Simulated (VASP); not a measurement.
# CdGa15As15 (a cell with a defect) in VASP: single point with HSE06

Aim: the single point of CdGa15As15 (a cell with a defect) with HSE06.

All numbers are computed with VASP 6.6.1; they aren't measurements. Logs are shortened: lines on timing, memory, paths and dates and some standing lists are left out, and cuts for length are marked.

## (1) The cell of the first run

The cell holds a defect, 31 atoms: a = 9.812 Å, b = 9.812 Å, c = 9.812 Å, α = 109.47°, β = 109.47°, γ = 109.47°.

## (2) Single point, HSE06

POSCAR reads:

```
CdGa15As15
1.0
   -5.6649742041      5.6649742041     -5.6649742041
    5.6649742041      5.6649742041      5.6649742041
    5.6649742041     -5.6649742041     -5.6649742041
Ga Cd As
15 1 15
Direct
    0.0070620061      0.0063529340      0.0054784986
    0.0058577046      0.2480961484      0.7430830940
    0.0067436365      0.4885196778      0.4983591264
    0.0072286305      0.7534736943      0.2592114290
    0.2486628986     -0.0088671257      0.7404601978
    0.2518856306      0.4941087696      0.2447920686
    0.2526577200      0.7480510339     -0.0019645895
    0.4936348478      0.0024596475      0.4999485756
    0.4951514918      0.2497796493      0.2531792317
    0.5018363814      0.4961545064     -0.0045937181
    0.5036190453      0.7475217310      0.7477473449
    0.7532845405      0.0002260187      0.2505753385
    0.7526276743      0.2509404237      0.0005164835
    0.7455212152      0.4936347814      0.7436283132
    0.7516652595      0.7494157619      0.5007538941
    0.1310886901      0.2483908134      0.4986605577
    0.0061575650      0.0001346098      0.7500847978
    0.0066744139      0.4993011110      0.2509734232
    0.0068603722      0.7554656527      0.0067110647
    0.2515344822      0.0243429963      0.5055329377
    0.2534110605      0.2575835203      0.2723058481
    0.2542457932      0.4997711637     -0.0040014671
    0.2541878785      0.7454223187      0.7490421558
    0.5070078304      0.0051930658      0.2551049361
    0.4997009572      0.2472513706     -0.0009684548
    0.4948184145      0.4932027375      0.7410926148
    0.5006024914      0.7522214379      0.4985215671
    0.7563757110      0.0034675342      0.0028705033
    0.7574581227      0.2499713821      0.7475647070
    0.7592117045      0.4981943265      0.4998006945
    0.7556912284      0.7518118242      0.2524411125
```

INCAR.step1 reads:

```
SYSTEM = CdGa15As15
ALGO     = Normal         ! electronic algorithm
EDIFF    = 1E-5           ! SCF threshold, eV
ENCUT    = 400            ! plane-wave cutoff, eV
GGA      = PE             ! functional
GGA_COMPAT= .False.      
ISIF     = 2              ! what is computed and relaxed
ISMEAR   = -1             ! smearing method
LASPH    = .True.         ! aspherical terms in the spheres
LCHARG   = .False.        ! write CHGCAR
LREAL    = Auto         
LWAVE    = .True.         ! write WAVECAR
NBANDS   = 162            ! bands
NELECT   = 280.0        
NELM     = 120            ! most SCF steps
PREC     = Accurate       ! precision mode
SIGMA    = 0.01           ! smearing width, eV
```

INCAR.step2 reads:

```
SYSTEM = CdGa15As15
ALGO     = Normal         ! electronic algorithm
EDIFF    = 1E-6           ! SCF threshold, eV
ENCUT    = 400            ! plane-wave cutoff, eV
GGA      = PE             ! functional
GGA_COMPAT= .False.      
HFSCREEN = 0.2079         ! screening, 1/A
ISIF     = 2              ! what is computed and relaxed
ISMEAR   = -1             ! smearing method
ISTART   = 1            
LASPH    = .True.         ! aspherical terms in the spheres
LCHARG   = .False.        ! write CHGCAR
LHFCALC  = .True.         ! exact exchange
LREAL    = Auto         
LWAVE    = .False.        ! write WAVECAR
NBANDS   = 162            ! bands
NELECT   = 280.0        
NELM     = 120            ! most SCF steps
PREC     = Accurate       ! precision mode
PRECFOCK = Fast         
SIGMA    = 0.01           ! smearing width, eV
```

KPOINTS reads:

```
Automatic mesh
0
Gamma
  1 1 1
  0.25 0.25 0.25
```

Potentials or basis: VASP PAW PBE potentials, release 64 (Ga_d, Cd, As).

Run with:

```console
> cat potpaw_PBE.64/Ga_d/POTCAR potpaw_PBE.64/Cd/POTCAR potpaw_PBE.64/As/POTCAR > POTCAR
> cp INCAR.step1 INCAR
> mpirun -np 1 vasp_std > vasp.out
> cp INCAR.step2 INCAR
> mpirun -np 1 vasp_std > vasp.out
```

OUTCAR:

```text
SYSTEM = CdGa15As15
   EDIFF = 1E-6
   ENCUT = 400
   GGA = PE
   HFSCREEN = 0.2079
   ISIF = 2
   ISMEAR = -1
   ISTART = 1
   LASPH = .True.
   LHFCALC = .True.
   LREAL = Auto
   NELECT = 280.0
   NELM = 120
   PREC = Accurate
   PRECFOCK = Fast

 ion  position               nearest neighbor table
   1  0.007  0.006  0.005-  28 2.44  19 2.47  17 2.48  21 2.51
   2  0.006  0.248  0.743-  17 2.46  29 2.46  22 2.46  16 3.04
   3  0.007  0.489  0.498-  18 2.46  30 2.47  23 2.47  16 2.99
   4  0.007  0.753  0.259-  31 2.44  18 2.47  19 2.48  20 2.50
   5  0.249  0.991  0.740-  20 2.44  17 2.44  23 2.46  25 2.51
   6  0.252  0.494  0.245-  21 2.43  18 2.44  22 2.47  27 2.49
   7  0.253  0.748  0.998-  22 2.43  23 2.44  19 2.47  24 2.51
   8  0.494  0.002  0.500-  24 2.46  20 2.47  27 2.47  29 2.49
   9  0.495  0.250  0.253-  24 2.45  21 2.46  30 2.49  25 2.50
  10  0.502  0.496  0.995-  22 2.44  25 2.45  26 2.46  31 2.51
  11  0.504  0.748  0.748-  23 2.44  26 2.45  27 2.45  28 2.50
  12  0.753  0.000  0.251-  24 2.45  28 2.45  31 2.45  16 3.10
  13  0.753  0.251  0.001-  28 2.45  18 2.46  25 2.46  29 2.50
  14  0.746  0.494  0.744-  29 2.44  26 2.45  30 2.45  19 2.57
  15  0.752  0.749  0.501-  31 2.46  27 2.47  17 2.47  30 2.49
  16  0.131  0.248  0.499-  20 2.83  21 2.87   3 2.99  26 3.00   2 3.04  12 3.10
  17  0.006  0.000  0.750-   5 2.44   2 2.46  15 2.47   1 2.48
  18  0.007  0.499  0.251-   6 2.44  13 2.46   3 2.46   4 2.47
  19  0.007  0.755  0.007-   1 2.47   7 2.47   4 2.48  14 2.57
  20  0.252  0.024  0.506-   5 2.44   8 2.47   4 2.50  16 2.83
  21  0.253  0.258  0.272-   6 2.43   9 2.46   1 2.51  16 2.87
  22  0.254  0.500  0.996-   7 2.43  10 2.44   2 2.46   6 2.47
  23  0.254  0.745  0.749-   7 2.44  11 2.44   5 2.46   3 2.47
  24  0.507  0.005  0.255-   9 2.45  12 2.45   8 2.46   7 2.51
  25  0.500  0.247  0.999-  10 2.45  13 2.46   9 2.50   5 2.51
  26  0.495  0.493  0.741-  11 2.45  14 2.45  10 2.46  16 3.00
  27  0.501  0.752  0.499-  11 2.45  15 2.47   8 2.47   6 2.49
  28  0.756  0.003  0.003-   1 2.44  13 2.45  12 2.45  11 2.50
  29  0.757  0.250  0.748-  14 2.44   2 2.46   8 2.49  13 2.50
  30  0.759  0.498  0.500-  14 2.45   3 2.47   9 2.49  15 2.49
  31  0.756  0.752  0.252-   4 2.44  12 2.45  15 2.46  10 2.51

  LATTYP: Found a body centered cubic cell.
 ALAT       =    11.3299484082

  Lattice vectors:

 A1 = (  -5.6649742041,   5.6649742041,  -5.6649742041)
 A2 = (   5.6649742041,   5.6649742041,   5.6649742041)
 A3 = (   5.6649742041,  -5.6649742041,  -5.6649742041)

Analysis of symmetry for initial positions (statically):
[... 174 lines left out ...]
   ISMEAR =    -1;   SIGMA  =   0.01  broadening in eV -4-tet -1-fermi 0-gaus
   EFERMI_NEDOS =   21; number of points for ismear=-14 and -15
   IALGO  =     38    algorithm
   IMIX   =      1    mixing-type and parameters
     AMIX     =   0.40;   BMIX     =  1.00
     AMIX_MAG =   1.60;   BMIX_MAG =  1.00
  volume/ion in A,a.u.               =      23.46       158.30
  Fermi-wavevector in a.u.,A,eV,Ry     =   1.190994  2.250652 19.299411  1.418467
  Thomas-Fermi vector in A             =   2.327066
   LORBIT       =      0    0 simple, 1 ext, 2 COOP (PROOUT), +10 PAW based schemes
   GGA     = PE    functional components
   LHFCALC =     T    Hartree Fock is set to
   PRECFOCK=fast      Normal, Fast or Accurate (Low or Medium for compatibility)
   ENCUT4O =  -1.0   cutoff for four orbital integrals eV
   NKREDX  =     1    reduce k-point grid by
   NKREDY  =     1    reduce k-point grid by
   NKREDZ  =     1    reduce k-point grid by
   AEXX    =    0.2500 exact exchange contribution
   HFSCREEN=    0.2079 screening length (either q_TF or 0.3 A-1)
   HFSCREENC=   0.2079 screening length for correlation (either q_TF or 0.3 A-1)
   ENCUTFOCK=  -1.0 apply spherical cutoff to Coloumb kernel
   IVDW    =     0    specifies the selected vdW correction
   LEPSILON=     F    determine dielectric tensor
   LRPA    =     F    only Hartree local field effects (RPA)
 non-spin polarized calculation
  energy-cutoff  :      400.00
  volume of cell :      727.20
 maximum number of plane-waves:     13172
 NGX is ok and might be reduce to    64
  NGX = 36; NGY = 36; NGZ = 36

 number of electron     280.0000025 magnetization

 Free energy of the ion-electron system (eV)
  ---------------------------------------------------
  ext. energy  EPLUGINS =         0.00000000
  ---------------------------------------------------
  free energy    TOTEN  =      -150.99080583 eV

  energy without entropy =     -150.99080576  energy(sigma->0) =     -150.99080579

 E-fermi :   2.8734     XC(G=0):  -7.8356

 val. band max:        2.7129449953   @ k =   0.2500   0.2500   0.2500
 cond. band min:       3.0337842980   @ k =   0.2500   0.2500   0.2500
 fundamental gap:      0.3208393027
 Fermi energy:         2.8733628054

 k-point     1 :       0.2500    0.2500    0.2500
  band No.  band energies     occupation
      1     -14.4898      2.00000
      2     -14.4859      2.00000
      3     -14.4823      2.00000
      4     -14.4356      2.00000
      5     -14.4331      2.00000
      6     -14.4265      2.00000
[... 144 lines left out ...]
    151       6.1512      0.00000
    152       6.1818      0.00000
 [bands above 152 left out]

------------------------ aborting loop because EDIFF is reached ----------------------------------------

  FORCE on cell =-STRESS in cart. coord.  units (eV):
  Direction    XX          YY          ZZ          XY          YZ          ZX
  --------------------------------------------------------------------------------------
  -------------------------------------------------------------------------------------
  Total      -26.6406543    -18.1513288    -21.1071753     -1.9543837      1.9382119      3.8224212
  in kB      -58.6950758    -39.9912709    -46.5036347     -4.3059265      4.2702965      8.4216138
  external PRESSURE =     -48.3966605 kB  Pullay stress =       0.0000000 kB

 VOLUME and BASIS-vectors are now :
 -----------------------------------------------------------------------------
  energy-cutoff  :      400.00
  volume of cell :      727.20
      direct lattice vectors                 reciprocal lattice vectors
    -5.664974204  5.664974204 -5.664974204     0.000000000  0.088261655 -0.088261655
     5.664974204  5.664974204  5.664974204     0.088261655  0.088261655  0.000000000
     5.664974204 -5.664974204 -5.664974204     0.088261655  0.000000000 -0.088261655

 POSITION                                       TOTAL-FORCE (eV/Angst)
 -----------------------------------------------------------------------------------
      0.02702      0.04496     -0.03505        -0.001493     -0.073668      0.008161
      5.58182     -2.77090     -2.83727         0.192406     -0.164897     -0.127725
      5.55244     -0.01754     -0.09394         0.177900      0.133460      0.168800
      5.69589      2.84093      2.75903        -0.008340     -0.014685      0.044086
      8.40076      2.82872      0.01139         0.003273      0.016364      0.024757
      2.75893      2.83930     -0.01455         0.016492     -0.014219     -0.019654
[... 23 lines left out ...]
      1.35270      4.29181     -4.31001         0.007263     -0.048089     -0.001050
      1.40810      7.10989     -1.45205         0.014743      0.072367     -0.032399
 -----------------------------------------------------------------------------------
    total drift:                               -0.021551      0.048197     -0.014867

  FREE ENERGIE OF THE ION-ELECTRON SYSTEM (eV)
  ---------------------------------------------------
  free  energy   TOTEN  =      -150.9908058311 eV

  energy  without entropy=     -150.9908057575  energy(sigma->0) =     -150.99080579
```

It took 64 min on 1 thread of Intel Xeon 8259CL, shared host; peak memory 0.86 GiB.

Results:

| Quantity | Value |
| --- | --- |
| Free energy | -150.9908 eV |
| Largest force | 0.284 eV/Å |

Forces on the atoms (eV/Å):
```
Ga  -0.001 -0.074  0.008
Ga   0.192 -0.165 -0.128
Ga   0.178  0.133  0.169
Ga  -0.008 -0.015  0.044
Ga   0.003  0.016  0.025
Ga   0.016 -0.014 -0.020
Ga  -0.025  0.021 -0.015
Ga  -0.003  0.046 -0.009
Ga  -0.005  0.003 -0.037
Ga   0.005 -0.106  0.009
Ga   0.011  0.008  0.091
Ga  -0.105 -0.175  0.193
Ga   0.006  0.018 -0.001
Ga  -0.081 -0.017  0.009
Ga   0.016 -0.024 -0.003
Cd  -0.179  0.094 -0.112
As  -0.033  0.058  0.040
As  -0.032 -0.052 -0.037
As   0.056  0.024 -0.012
As   0.003 -0.109 -0.108
As  -0.005  0.139  0.096
As  -0.057  0.039  0.040
As  -0.049 -0.045 -0.050
As   0.009 -0.001 -0.012
As   0.005  0.024  0.012
As   0.052  0.156 -0.128
As  -0.011 -0.020 -0.018
As   0.016  0.019 -0.061
As   0.002 -0.006  0.045
As   0.007 -0.048 -0.001
As   0.015  0.072 -0.032
```

Caveat: the k points lie up to 0.78 Å⁻¹ apart; the cell carries a net charge on a neutralising background, which shifts energy and pressure; the cell is charged against a uniform background, so pressure and absolute levels hang on convention; the PAW data sets were made with another functional, which shifts forces and pressure a little.
